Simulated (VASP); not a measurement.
# Si4B (P-43m) in VASP: relaxation of cell and atoms with PBE

Aim: the relaxation of cell and atoms of Si4B with PBE.

All numbers are computed with VASP 6.6.1; they aren't measurements. Logs are shortened: lines on timing, memory, paths and dates and some standing lists are left out, and cuts for length are marked.

## (1) The cell of the first run

It takes space group P-43m (No. 215, cubic). Conventional cell: a = 4.100 Å, b = 4.100 Å, c = 4.100 Å, α = 90.00°, β = 90.00°, γ = 90.00°. Si (site symmetry 3m) has 1 B at 2.06 Å and 3 Si at 2.44 Å within 2.7 Å. Within 2.7 Å of B (site symmetry -43m) lie 4 Si at 2.06 Å.

## (2) Relaxation of cell and atoms, PBE

INCAR reads:

```
SYSTEM = Si4B
PREC = Accurate ; ENCUT = 500
EDIFF = 1E-7 ; ISMEAR = 0
SIGMA = 0.2 ; LREAL = .False.
LASPH = .True. ; NELM = 120
ALGO = Normal ; ISIF = 3
LWAVE = .False. ; LCHARG = .False.
GGA = PE ; IBRION = 2
NSW = 36 ; EDIFFG = -0.08
GGA_COMPAT = .False. ; NELMIN = 4
```

KPOINTS reads:

```
regular mesh
0
Gamma
  4 4 4
  0 0 0
```

POSCAR reads:

```
Si4B
1.0
    4.1000000000      0.0000000000      0.0000000000
    0.0000000000      4.1000000000      0.0000000000
    0.0000000000      0.0000000000      4.1000000000
Si B
4 1
Direct
    0.7100000000      0.2900000000      0.7100000000
    0.2900000000      0.7100000000      0.7100000000
    0.7100000000      0.7100000000      0.2900000000
    0.2900000000      0.2900000000      0.2900000000
    0.0000000000      0.0000000000      0.0000000000
```

Potentials or basis: VASP PAW PBE potentials, release 64 (Si, B).

The run is started by

```sh
$ cat potpaw_PBE.64/Si/POTCAR potpaw_PBE.64/B/POTCAR > POTCAR
$ mpirun -np 1 vasp_std > vasp.out
```

OUTCAR:

```text
SYSTEM = Si4B
   PREC = Accurate
   ENCUT = 500
   EDIFF = 1E-7
   ISMEAR = 0
   LREAL = .False.
   LASPH = .True.
   NELM = 120
   ISIF = 3
   GGA = PE
   IBRION = 2
   NSW = 36
   EDIFFG = -0.08
   NELMIN = 4

 ion  position               nearest neighbor table
   1  0.710  0.290  0.710-   5 2.06   3 2.44   4 2.44   2 2.44   2 2.94   4 2.94   3 2.94   4 2.94
                             2 2.94   3 2.94
   2  0.290  0.710  0.710-   5 2.06   3 2.44   4 2.44   1 2.44   1 2.94   4 2.94   3 2.94   4 2.94
                             1 2.94   3 2.94
   3  0.710  0.710  0.290-   5 2.06   2 2.44   4 2.44   1 2.44   2 2.94   4 2.94   1 2.94   4 2.94
                             1 2.94   2 2.94
   4  0.290  0.290  0.290-   5 2.06   2 2.44   3 2.44   1 2.44   1 2.94   2 2.94   2 2.94   3 2.94
                             1 2.94   3 2.94
   5  0.000  0.000  0.000-   1 2.06   2 2.06   3 2.06   4 2.06

  LATTYP: Found a simple cubic cell.
 ALAT       =     4.1000000000

  Lattice vectors:

 A1 = (   4.1000000000,   0.0000000000,   0.0000000000)
 A2 = (   0.0000000000,   4.1000000000,   0.0000000000)
 A3 = (   0.0000000000,   0.0000000000,   4.1000000000)

Analysis of symmetry for initial positions (statically):
=====================================================================
 Subroutine PRICEL returns:
 Original cell was already a primitive cell.

 Routine SETGRP: Setting up the symmetry group for a
 simple cubic supercell.

 Subroutine GETGRP returns: Found 24 space group operations
 (whereof 24 operations were pure point group operations)
 out of a pool of 48 trial point group operations.

The static configuration has the point symmetry T_d .

Analysis of symmetry for dynamics (positions and initial velocities):
=====================================================================
 Subroutine PRICEL returns:
 Original cell was already a primitive cell.

 Routine SETGRP: Setting up the symmetry group for a
 simple cubic supercell.

 Subroutine GETGRP returns: Found 24 space group operations
 (whereof 24 operations were pure point group operations)
 out of a pool of 48 trial point group operations.

The dynamic configuration has the point symmetry T_d .

 Subroutine INISYM returns: Found 24 space group operations
 (whereof 24 operations are pure point group operations),
 and found     1 'primitive' translations

----------------------------------------------------------------------------------------

                                     Primitive cell

  volume of cell :      68.9210

  direct lattice vectors                    reciprocal lattice vectors
     4.100000000  0.000000000  0.000000000     0.243902439  0.000000000  0.000000000
     0.000000000  4.100000000  0.000000000     0.000000000  0.243902439  0.000000000
     0.000000000  0.000000000  4.100000000     0.000000000  0.000000000  0.243902439

  length of vectors
     4.100000000  4.100000000  4.100000000     0.243902439  0.243902439  0.243902439

  position of ions in fractional coordinates (direct lattice)
     0.710000000  0.290000000  0.710000000
     0.290000000  0.710000000  0.710000000
     0.710000000  0.710000000  0.290000000
     0.290000000  0.290000000  0.290000000
     0.000000000  0.000000000  0.000000000

  ion indices of the primitive-cell ions
   primitive index   ion index
                 1           1
                 2           2
                 3           3
                 4           4
                 5           5

----------------------------------------------------------------------------------------

 KPOINTS: regular mesh

Automatic generation of k-mesh.
 Grid dimensions read from file:
 generate k-points for:    4    4    4

 Generating k-lattice:

  Cartesian coordinates                     Fractional coordinates (reciprocal lattice)
     0.060975610  0.000000000  0.000000000     0.250000000  0.000000000  0.000000000
     0.000000000  0.060975610  0.000000000     0.000000000  0.250000000  0.000000000
     0.000000000  0.000000000  0.060975610     0.000000000  0.000000000  0.250000000

  Length of vectors
     0.060975610  0.060975610  0.060975610

  Shift w.r.t. Gamma in fractional coordinates (k-lattice)
     0.000000000  0.000000000  0.000000000

 Subroutine IBZKPT returns following result:
 ===========================================

 Found     10 irreducible k-points:

 Following reciprocal coordinates:
            Coordinates               Weight
  0.000000  0.000000  0.000000      1.000000
  0.250000  0.000000  0.000000      6.000000
  0.500000  0.000000  0.000000      3.000000
  0.250000  0.250000  0.000000     12.000000
  0.500000  0.250000  0.000000     12.000000
  0.500000  0.500000  0.000000      3.000000
  0.250000  0.250000  0.250000      8.000000
  0.500000  0.250000  0.250000     12.000000
  0.500000  0.500000  0.250000      6.000000
  0.500000  0.500000  0.500000      1.000000
   k-points           NKPTS =     10   k-points in BZ     NKDIM =     10   number of bands    NBANDS=     13
   number of dos      NEDOS =    301   number of ions     NIONS =      5
   total plane-waves  NPLWV =  27000
   dimension x,y,z NGX =    30 NGY =   30 NGZ =   30
   dimension x,y,z NGXF=    60 NGYF=   60 NGZF=   60
   ions per type =               4   1
   NGX,Y,Z   is equivalent  to a cutoff of  12.16, 12.16, 12.16 a.u.
   NGXF,Y,Z  is equivalent  to a cutoff of  24.33, 24.33, 24.33 a.u.
 SYSTEM =  Si4B
   PREC   = accura    normal or accurate (medium, high low for compatibility)
   ISTART =      0    job   : 0-new  1-cont  2-samecut
   ICHARG =      2    charge: 1-file 2-atom 10-const
   ISPIN  =      1    spin polarized calculation?
   LNONCOLLINEAR =      F non collinear calculations
   LSORBIT =      F    spin-orbit coupling
   LASPH  =      T    aspherical Exc in radial PAW
   ENCUT  =  500.0 eV  36.75 Ry    6.06 a.u.   7.48  7.48  7.48*2*pi/ulx,y,z
   NELM   =    120;   NELMIN=  4; NELMDL= -5     # of ELM steps
   EDIFF  = 0.1E-06   stopping-criterion for ELM
   LREAL  =      F    real-space projection
   EDIFFG = -.8E-01   stopping-criterion for IOM
   NSW    =     36    number of steps for IOM
   IBRION =      2    ionic relax: 0-MD 1-quasi-New 2-CG
   NFREE  =      1    steps in history (QN), initial steepest desc. (CG)
   ISIF   =      3    stress and relaxation
   ISYM   =      2    0-nonsym 1-usesym 2-fastsym
   POTIM  = 0.5000    time-step for ionic-motion
   TEBEG  =    0.0;   TEEND  =   0.0 temperature during run
   PSTRESS=    0.0 pullay stress
   NELECT =      19.0000    total number of electrons
   NUPDOWN=      -1.0000    fix difference up-down
   EMIN   =  10.00;   EMAX   =-10.00  energy-range for DOS
   EFERMI =   0.00;   METHOD = LEGACY
   ISMEAR =     0;   SIGMA  =   0.20  broadening in eV -4-tet -1-fermi 0-gaus
   EFERMI_NEDOS =   21; number of points for ismear=-14 and -15
   IALGO  =     38    algorithm
   IMIX   =      4    mixing-type and parameters
     AMIX     =   0.40;   BMIX     =  1.00
     AMIX_MAG =   1.60;   BMIX_MAG =  1.00
  volume/ion in A,a.u.               =      13.78        93.02
  Fermi-wavevector in a.u.,A,eV,Ry     =   1.065472  2.013451 15.445759  1.135231
  Thomas-Fermi vector in A             =   2.201025
   LORBIT       =      0    0 simple, 1 ext, 2 COOP (PROOUT), +10 PAW based schemes
   GGA     = PE    functional components
   LHFCALC =     F    Hartree Fock is set to
   AEXX    =    0.0000 exact exchange contribution
   IVDW    =     0    specifies the selected vdW correction
   LEPSILON=     F    determine dielectric tensor
   LRPA    =     F    only Hartree local field effects (RPA)
 conjugate gradient relaxation of ions
 non-spin polarized calculation
 Gauss-broadening in eV      SIGMA  =   0.20
  energy-cutoff  :      500.00
  volume of cell :       68.92
 maximum number of plane-waves:      1763
 NGX is ok and might be reduce to    30

--------------------------------------- Ionic step        1  -------------------------------------------

 number of electron      19.0000000 magnetization

 Free energy of the ion-electron system (eV)
  ---------------------------------------------------
  ext. energy  EPLUGINS =         0.00000000
  ---------------------------------------------------
  free energy    TOTEN  =       -24.76396174 eV

  energy without entropy =      -24.68475430  energy(sigma->0) =      -24.72435802

------------------------ aborting loop because EDIFF is reached ----------------------------------------

  FORCE on cell =-STRESS in cart. coord.  units (eV):
  Direction    XX          YY          ZZ          XY          YZ          ZX
  --------------------------------------------------------------------------------------
  -------------------------------------------------------------------------------------
  Total        1.3383145      1.3383145      1.3383145      0.0000000     -0.0000000     -0.0000000
  in kB       31.1112317     31.1112317     31.1112317      0.0000000     -0.0000000     -0.0000000
  external PRESSURE =      31.1112317 kB  Pullay stress =       0.0000000 kB
[... 63 lines left out ...]
  energy  without entropy=      -24.8070837696  energy(sigma->0) =      -24.84487702

--------------------------------------- Ionic step        3  -------------------------------------------

 number of electron      18.9999995 magnetization

 Free energy of the ion-electron system (eV)
  ---------------------------------------------------
  ext. energy  EPLUGINS =         0.00000000
  ---------------------------------------------------
  free energy    TOTEN  =       -24.88430239 eV

  energy without entropy =      -24.80833654  energy(sigma->0) =      -24.84631946

 E-fermi :   8.6295     XC(G=0): -10.8164

 val. band max:        8.6213850726   @ k =   0.2500   0.0000   0.0000
 cond. band min:       8.6928126633   @ k =   0.5000   0.2500   0.2500
 fundamental gap:      0.0714275906
 Fermi energy:         8.6294901576

 k-point     1 :       0.0000    0.0000    0.0000
  band No.  band energies     occupation
      1      -5.3240      2.00000
      2       0.9207      2.00000
      3       2.5613      2.00000
      4       2.5613      2.00000
      5       2.5613      2.00000
      6       3.8829      2.00000
      7       3.8829      2.00000
      8       7.9846      1.99999
      9       7.9846      1.99999
     10       7.9846      1.99999
     11       9.7930      0.00000
     12      11.2516      0.00000
     13      11.2516      0.00000
[... 174 lines left out ...]
  FREE ENERGIE OF THE ION-ELECTRON SYSTEM (eV)
  ---------------------------------------------------
  free  energy   TOTEN  =       -24.8843023875 eV

  energy  without entropy=      -24.8083365360  energy(sigma->0) =      -24.84631946

 reached required accuracy - stopping structural energy minimisation
```

Run time: 22 s. Hardware: 1 thread of Intel Xeon 8481C, shared host; peak memory 0.16 GiB.

Results:

```yaml
Free_energy: -24.8843 eV
Relaxed_volume: 14.27 Å³/atom
Relaxed_cell: a = 4.147 Å, b = 4.147 Å, c = 4.147 Å, α = 90.00°, β = 90.00°, γ = 90.00°
Space_group_after_relaxing_to_0.1_Å: P-43m (No. 215)
Energy_gained_by_relaxing: 24.1 meV/atom
Ionic_steps: 3
Pressure_after_relaxing: -0.7 GPa
Largest_force_after_relaxing: 0.056 eV/Å
Band_gap_on_the_k_mesh: zero (an odd number of electrons rules out a gap without spin polarisation)
```

Forces in eV/Å, atoms in the order of the input:
```
Si   0.032 -0.032  0.032
Si  -0.032  0.032  0.032
Si   0.032  0.032 -0.032
Si  -0.032 -0.032 -0.032
B    0.000  0.000  0.000
```

The path:
```tsv
step	energy change (eV)	largest force (eV/Å)	pressure (GPa)	volume (Å³)
1	0.0000	1.0942	3.11	68.92
2	-0.1187	0.0532	-1.05	71.63
3	-0.1203	0.0561	-0.72	71.33
```

Final structure:
```cif
data_structure
_symmetry_space_group_name_H-M 'P 1'
_symmetry_Int_Tables_number 1
_cell_length_a 4.1472
_cell_length_b 4.1472
_cell_length_c 4.1472
_cell_angle_alpha 90.000
_cell_angle_beta 90.000
_cell_angle_gamma 90.000
_cell_volume 71.33
loop_
_atom_site_label
_atom_site_type_symbol
_atom_site_fract_x
_atom_site_fract_y
_atom_site_fract_z
_atom_site_occupancy
Si1 Si 0.71663 0.28337 0.71663 1
Si2 Si 0.28337 0.71663 0.71663 1
Si3 Si 0.71663 0.71663 0.28337 1
Si4 Si 0.28337 0.28337 0.28337 1
B1 B 0.00000 0.00000 0.00000 1
```

Caveat: the k points lie up to 0.38 Å⁻¹ apart in the final cell, too coarse for converged energies and pressures of a metal; an odd number of electrons without spin polarisation forces a metal; a magnetic or distorted state may lie lower; the relaxation stopped at a loose force limit of 0.08 eV/Å, so its end isn't a converged minimum.

The gap in the log of VASP goes by the Fermi energy; the results here count the filled bands.